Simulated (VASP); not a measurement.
# LaNiH3 (Pm-3m) in VASP: single point with BLYP

Aim: the single point of LaNiH3 with BLYP.

Everything below comes from runs of VASP 6.6.1. Logs are shortened: lines on timing, memory, paths and dates and some standing lists are left out, and cuts for length are marked.

## Step 1: The cell of the first run

The structure is cubic, space group Pm-3m (No. 221). Conventional cell: a = 3.692 Å, b = 3.692 Å, c = 3.692 Å, α = 90.00°, β = 90.00°, γ = 90.00°. Ni (site symmetry m-3m) has 6 H at 1.85 Å within 2.4 Å. La (site symmetry m-3m) has 12 H at 2.61 Å and 8 Ni at 3.20 Å within 3.4 Å. H (site symmetry 4/mmm) has 2 Ni at 1.85 Å within 2.4 Å.

## Step 2: Single point, BLYP

POSCAR

```
LaNiH3
1.0
    3.6915460000      0.0000000000      0.0000000000
    0.0000000000      3.6915460000      0.0000000000
    0.0000000000      0.0000000000      3.6915460000
Ni La H
1 1 3
Direct
    0.0000000000      0.0000000000      0.0000000000
    0.5000000000      0.5000000000      0.5000000000
    0.5000000000      0.0000000000      0.0000000000
    0.0000000000      0.5000000000      0.0000000000
    0.0000000000      0.0000000000      0.5000000000
```

INCAR.step1

```
SYSTEM = LaNiH3
PREC = Accurate
ENCUT = 520
EDIFF = 1E-6
ISMEAR = 1
SIGMA = 0.0168
LREAL = .FALSE.
LASPH = .TRUE.
NELM = 200
ALGO = Normal
ISIF = 2
LWAVE = .FALSE.
LCHARG = .TRUE.
LMAXMIX = 6
GGA = B5
ALDAX = 1.0
AGGAX = 1.0
AGGAC = 1.0
ALDAC = 0.0
NBANDS = 20
GGA_COMPAT = .FALSE.
NEDOS = 2001
LORBIT = 11
```

KPOINTS.step1

```
Automatic mesh
0
G
  7 7 7
  0 0 0
```

INCAR.step2

```
SYSTEM = LaNiH3
PREC = Accurate
ENCUT = 520
EDIFF = 1E-6
ISMEAR = -5
SIGMA = 0.0168
LREAL = .FALSE.
LASPH = .TRUE.
NELM = 200
ALGO = Normal
ISIF = 2
LWAVE = .FALSE.
LCHARG = .FALSE.
LMAXMIX = 6
GGA = B5
ALDAX = 1.0
AGGAX = 1.0
AGGAC = 1.0
ALDAC = 0.0
LORBIT = 10
NEDOS = 2001
ICHARG = 11
GGA_COMPAT = .FALSE.
```

KPOINTS.step2

```
Automatic mesh
0
G
  11 11 11
  0 0 0
```

Potentials or basis: VASP PAW PBE potentials, release 64 (Ni, La, H).

Run with:

```bash
$ cat potpaw_PBE.64/Ni/POTCAR potpaw_PBE.64/La/POTCAR potpaw_PBE.64/H/POTCAR > POTCAR
$ cp INCAR.step1 INCAR
$ cp KPOINTS.step1 KPOINTS
$ mpirun -np 1 vasp_std > vasp.out
$ cp INCAR.step2 INCAR
$ cp KPOINTS.step2 KPOINTS
$ mpirun -np 1 vasp_std > vasp.out
```

OUTCAR:

```text
SYSTEM = LaNiH3
   PREC = Accurate
   ENCUT = 520
   EDIFF = 1E-6
   ISMEAR = -5
   LREAL = .FALSE.
   LASPH = .TRUE.
   NELM = 200
   ISIF = 2
   GGA = B5
   LORBIT = 10
   ICHARG = 11

 ion  position               nearest neighbor table
   1  0.000  0.000  0.000-   3 1.85   4 1.85   5 1.85   5 1.85   4 1.85   3 1.85   2 3.20   2 3.20
                             2 3.20   2 3.20   2 3.20   2 3.20   2 3.20   2 3.20
   2  0.500  0.500  0.500-   1 3.20   1 3.20   1 3.20   1 3.20   1 3.20   1 3.20   1 3.20   1 3.20

   3  0.500  0.000  0.000-   1 1.85   1 1.85
   4  0.000  0.500  0.000-   1 1.85   1 1.85
   5  0.000  0.000  0.500-   1 1.85   1 1.85

  LATTYP: Found a simple cubic cell.
 ALAT       =     3.6915460000

  Lattice vectors:

 A1 = (   3.6915460000,   0.0000000000,   0.0000000000)
 A2 = (   0.0000000000,   3.6915460000,   0.0000000000)
 A3 = (   0.0000000000,   0.0000000000,   3.6915460000)

Analysis of symmetry for initial positions (statically):
=====================================================================
 Subroutine PRICEL returns:
 Original cell was already a primitive cell.

 Routine SETGRP: Setting up the symmetry group for a
 simple cubic supercell.

 Subroutine GETGRP returns: Found 48 space group operations
 (whereof 48 operations were pure point group operations)
 out of a pool of 48 trial point group operations.

The static configuration has the point symmetry O_h .

Analysis of symmetry for dynamics (positions and initial velocities):
=====================================================================
 Subroutine PRICEL returns:
 Original cell was already a primitive cell.

 Routine SETGRP: Setting up the symmetry group for a
 simple cubic supercell.

 Subroutine GETGRP returns: Found 48 space group operations
 (whereof 48 operations were pure point group operations)
 out of a pool of 48 trial point group operations.

The dynamic configuration has the point symmetry O_h .

 Subroutine INISYM returns: Found 48 space group operations
 (whereof 48 operations are pure point group operations),
 and found     1 'primitive' translations

----------------------------------------------------------------------------------------

                                     Primitive cell

  volume of cell :      50.3066

  direct lattice vectors                    reciprocal lattice vectors
     3.691546000  0.000000000  0.000000000     0.270889216  0.000000000  0.000000000
     0.000000000  3.691546000  0.000000000     0.000000000  0.270889216  0.000000000
     0.000000000  0.000000000  3.691546000     0.000000000  0.000000000  0.270889216

  length of vectors
     3.691546000  3.691546000  3.691546000     0.270889216  0.270889216  0.270889216

  position of ions in fractional coordinates (direct lattice)
     0.000000000  0.000000000  0.000000000
     0.500000000  0.500000000  0.500000000
     0.500000000  0.000000000  0.000000000
     0.000000000  0.500000000  0.000000000
     0.000000000  0.000000000  0.500000000

  ion indices of the primitive-cell ions
   primitive index   ion index
                 1           1
                 2           2
                 3           3
                 4           4
                 5           5

----------------------------------------------------------------------------------------

 KPOINTS: Automatic mesh

Automatic generation of k-mesh.
 Grid dimensions read from file:
 generate k-points for:   11   11   11

 Generating k-lattice:

  Cartesian coordinates                     Fractional coordinates (reciprocal lattice)
     0.024626292  0.000000000  0.000000000     0.090909091  0.000000000  0.000000000
     0.000000000  0.024626292  0.000000000     0.000000000  0.090909091  0.000000000
     0.000000000  0.000000000  0.024626292     0.000000000  0.000000000  0.090909091

  Length of vectors
     0.024626292  0.024626292  0.024626292

  Shift w.r.t. Gamma in fractional coordinates (k-lattice)
     0.000000000  0.000000000  0.000000000

 TETIRR: Found    651 inequivalent tetrahedra from     7986

 Subroutine IBZKPT returns following result:
 ===========================================

 Found     56 irreducible k-points:

 Following reciprocal coordinates:
            Coordinates               Weight
  0.000000  0.000000  0.000000      1.000000
  0.090909  0.000000  0.000000      6.000000
  0.181818  0.000000  0.000000      6.000000
  0.272727  0.000000  0.000000      6.000000
  0.363636  0.000000  0.000000      6.000000
  0.454545  0.000000  0.000000      6.000000
[... 16 lines left out ...]
  0.181818  0.090909  0.090909     24.000000
  0.272727  0.090909  0.090909     24.000000
 [... further k-points ...]
   k-points           NKPTS =     56   k-points in BZ     NKDIM =     56   number of bands    NBANDS=     16
   number of dos      NEDOS =   2001   number of ions     NIONS =      5
   total plane-waves  NPLWV =  21952
   dimension x,y,z NGX =    28 NGY =   28 NGZ =   28
   dimension x,y,z NGXF=    56 NGYF=   56 NGZF=   56
   ions per type =               1   1   3
   NGX,Y,Z   is equivalent  to a cutoff of  12.61, 12.61, 12.61 a.u.
   NGXF,Y,Z  is equivalent  to a cutoff of  25.22, 25.22, 25.22 a.u.
 SYSTEM =  LaNiH3
   PREC   = accura    normal or accurate (medium, high low for compatibility)
   ISTART =      0    job   : 0-new  1-cont  2-samecut
   ICHARG =     11    charge: 1-file 2-atom 10-const
   ISPIN  =      1    spin polarized calculation?
   LNONCOLLINEAR =      F non collinear calculations
   LSORBIT =      F    spin-orbit coupling
   LASPH  =      T    aspherical Exc in radial PAW
   ENCUT  =  520.0 eV  38.22 Ry    6.18 a.u.   6.86  6.86  6.86*2*pi/ulx,y,z
   NELM   =    200;   NELMIN=  2; NELMDL=  0     # of ELM steps
   EDIFF  = 0.1E-05   stopping-criterion for ELM
   LREAL  =      F    real-space projection
   EDIFFG = 0.1E-04   stopping-criterion for IOM
   NSW    =      0    number of steps for IOM
   IBRION =     -1    ionic relax: 0-MD 1-quasi-New 2-CG
   NFREE  =      0    steps in history (QN), initial steepest desc. (CG)
   ISIF   =      2    stress and relaxation
   ISYM   =      2    0-nonsym 1-usesym 2-fastsym
   POTIM  = 0.5000    time-step for ionic-motion
   TEBEG  =    0.0;   TEEND  =   0.0 temperature during run
   PSTRESS=    0.0 pullay stress
   NELECT =      24.0000    total number of electrons
   NUPDOWN=      -1.0000    fix difference up-down
   EMIN   =  10.00;   EMAX   =-10.00  energy-range for DOS
   EFERMI =   0.00;   METHOD = LEGACY
   ISMEAR =    -5;   SIGMA  =   0.02  broadening in eV -4-tet -1-fermi 0-gaus
   EFERMI_NEDOS =   21; number of points for ismear=-14 and -15
   IALGO  =     38    algorithm
   IMIX   =      4    mixing-type and parameters
     AMIX     =   0.40;   BMIX     =  1.00
     AMIX_MAG =   1.60;   BMIX_MAG =  1.00
  volume/ion in A,a.u.               =      10.06        67.90
  Fermi-wavevector in a.u.,A,eV,Ry     =   1.279196  2.417329 22.263776  1.636341
  Thomas-Fermi vector in A             =   2.411695
   LORBIT       =     10    0 simple, 1 ext, 2 COOP (PROOUT), +10 PAW based schemes
   GGA     = B5    functional components
   LHFCALC =     F    Hartree Fock is set to
   AEXX    =    0.0000 exact exchange contribution
   IVDW    =     0    specifies the selected vdW correction
   LEPSILON=     F    determine dielectric tensor
   LRPA    =     F    only Hartree local field effects (RPA)
 non-spin polarized calculation
 Fermi weights with tetrahedron method with Bloechl corrections
  energy-cutoff  :      520.00
  volume of cell :       50.31
 maximum number of plane-waves:      1373
 NGX is ok and might be reduce to    28

 number of electron      23.9999981 magnetization

 Free energy of the ion-electron system (eV)
  ---------------------------------------------------
  ext. energy  EPLUGINS =         0.00000000
  ---------------------------------------------------
  free energy    TOTEN  =       -20.64896705 eV

  energy without entropy =      -20.64896705  energy(sigma->0) =      -20.64896705

 E-fermi :   9.5064     XC(G=0): -10.4317

 val. band max:        9.5404031021   @ k =   0.0909   0.0909   0.0909
 cond. band min:       9.5263355981   @ k =   0.4545   0.1818   0.0000
 fundamental gap:     -0.0140675040
 Fermi energy:         9.5063882314

 k-point     1 :       0.0000    0.0000    0.0000
  band No.  band energies     occupation
      1     -23.7575      2.00000
      2      -7.0816      2.00000
      3      -7.0816      2.00000
      4      -7.0816      2.00000
      5       0.2362      2.00000
      6       3.6100      2.00000
[... 8 lines left out ...]
     15      10.7534      0.00000
     16      10.8194      0.00000

 k-point     2 :       0.0909    0.0000    0.0000
  band No.  band energies     occupation
      1     -23.7507      2.00000
      2      -7.1843      2.00000
      3      -7.0744      2.00000
      4      -7.0744      2.00000
      5       0.3813      2.00000
      6       3.6509      2.00000
[... 8 lines left out ...]
     15      10.7408      0.00000
     16      10.7908      0.00000

 k-point     3 :       0.1818    0.0000    0.0000
  band No.  band energies     occupation
      1     -23.7321      2.00000
      2      -7.4445      2.00000
      3      -7.0551      2.00000
      4      -7.0551      2.00000
      5       0.7782      2.00000
      6       3.7656      2.00000
[... 8 lines left out ...]
     15      10.6889      0.00000
     16      10.6980      0.00000
[... 362 lines left out ...]
 k-point    23 :       0.1818    0.0909    0.0909
  band No.  band energies     occupation
      1     -23.7188      2.00000
      2      -7.4261      2.00000
      3      -7.1531      2.00000
      4      -7.1270      2.00000
      5       1.0222      2.00000
      6       3.8329      2.00000
[... 8 lines left out ...]
     15      10.5986      0.00000
     16      10.8764      0.00000

 k-point    24 :       0.2727    0.0909    0.0909
  band No.  band energies     occupation
      1     -23.6946      2.00000
      2      -7.7288      2.00000
      3      -7.1232      2.00000
      4      -7.0982      2.00000
      5       1.5461      2.00000
      6       3.9439      2.00000
[... 8 lines left out ...]
     15      10.6672      0.00000
     16      10.8764      0.00000

 [... further k-points ...]

------------------------ aborting loop because EDIFF is reached ----------------------------------------

  FORCE on cell =-STRESS in cart. coord.  units (eV):
  Direction    XX          YY          ZZ          XY          YZ          ZX
  --------------------------------------------------------------------------------------
  -------------------------------------------------------------------------------------
  Total        1.3534209      1.3534209      1.3534209      0.0000000      0.0000000     -0.0000000
  in kB       43.1041027     43.1041027     43.1041027      0.0000000      0.0000000     -0.0000000
  external PRESSURE =      43.1041027 kB  Pullay stress =       0.0000000 kB

 VOLUME and BASIS-vectors are now :
 -----------------------------------------------------------------------------
  energy-cutoff  :      520.00
  volume of cell :       50.31
      direct lattice vectors                 reciprocal lattice vectors
     3.691546000  0.000000000  0.000000000     0.270889216  0.000000000  0.000000000
     0.000000000  3.691546000  0.000000000     0.000000000  0.270889216  0.000000000
     0.000000000  0.000000000  3.691546000     0.000000000  0.000000000  0.270889216

 POSITION                                       TOTAL-FORCE (eV/Angst)
 -----------------------------------------------------------------------------------
      0.00000      0.00000      0.00000         0.000000      0.000000      0.000000
      1.84577      1.84577      1.84577         0.000000      0.000000      0.000000
      1.84577      0.00000      0.00000         0.000000      0.000000      0.000000
      0.00000      1.84577      0.00000         0.000000      0.000000      0.000000
      0.00000      0.00000      1.84577         0.000000      0.000000      0.000000
 -----------------------------------------------------------------------------------
    total drift:                               -0.000000      0.000000      0.000000

  FREE ENERGIE OF THE ION-ELECTRON SYSTEM (eV)
  ---------------------------------------------------
  free  energy   TOTEN  =       -20.6489670475 eV

  energy  without entropy=      -20.6489670475  energy(sigma->0) =      -20.64896705

 total charge

# of ion       s       p       d       f       tot
--------------------------------------------------
    1        0.428   0.425   8.534   0.000   9.387
    2        2.005   5.667   0.748   0.184   8.605
    3        0.532   0.017   0.000   0.000   0.549
    4        0.532   0.017   0.000   0.000   0.549
    5        0.532   0.017   0.000   0.000   0.549
--------------------------------------------------
tot          4.029   6.143   9.282   0.184  19.638
```

It took 71 s on 1 thread of Intel Xeon (Emerald Rapids), shared host; peak memory 0.2 GiB.

What came out:

```
Valence electrons inside the program's atomic spheres : Ni 9.39; La 8.61; H 0.55
```

Levels at points of the mesh, in eV from the Fermi level:
```tsv
k point	band 9	band 10	band 11	band 12	band 13	band 14	band 15	band 16
(0.00, 0.00, 0.00)	-1.82	-1.82	0.09	0.09	1.24	1.24	1.25	1.31
```

Caveat: the PAW data sets were made with another functional, which shifts forces and pressure a little; spin-orbit coupling is left out, which moves the levels of the heavy elements. Spin polarisation is off, so any magnetic state and its effect on volume and gap are missing.
